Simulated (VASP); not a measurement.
BaTiO3: single point with r2SCAN

The system is BaTiO3.

```xyz
5
Lattice="3.9941 0.0000 0.0000 0.0000 3.9941 0.0000 0.0000 0.0000 3.9941" Properties=species:S:1:pos:R:3 pbc="T T T"
Ba    1.9970    1.9970    1.9970
Ti    0.0000    0.0000    0.0000
O     1.9970    0.0000    0.0000
O     0.0000    1.9970    0.0000
O     0.0000    0.0000    1.9970
```

- Program: VASP 6.6.1
- Task: single point
- Functional: r2SCAN
- Potentials or basis: VASP PAW PBE potentials, release 64 (Ba_sv, Ti_sv, O)
- Cutoff: 660 eV
- k mesh: 6 × 6 × 6
- Occupations: gaussian, width 0.01 eV
- Spin: no spin polarisation

| Quantity | Value |
| --- | --- |
| Pressure | 1.8 GPa |
| Band gap on the k mesh | 2.15 eV (least direct gap 2.30 eV) |

Levels at points of the mesh, in eV from the valence-band top:
```tsv
k point	band 17	band 18	band 19	band 20	band 21	band 22	band 23	band 24
(0.00, 0.00, 0.00)	-1.13	-0.15	-0.15	-0.15	2.15	2.15	2.15	4.22
(0.50, 0.00, 0.00)	-1.83	-1.83	-0.75	-0.75	2.30	3.88	3.88	4.22
(0.50, 0.50, 0.00)	-1.78	-0.88	-0.88	-0.09	3.89	3.89	4.34	5.14
(0.50, 0.50, 0.50)	-2.42	0.00	0.00	0.00	4.58	4.58	4.58	7.45
```

It took 2.9 min on 1 thread of Intel Xeon 8481C, on a shared host, peak memory 0.24 GiB.

Caveat: the PAW data sets were made with another functional, which shifts forces and pressure a little; spin-orbit coupling is left out, which moves the levels of the heavy elements. A k mesh can miss the band edges.
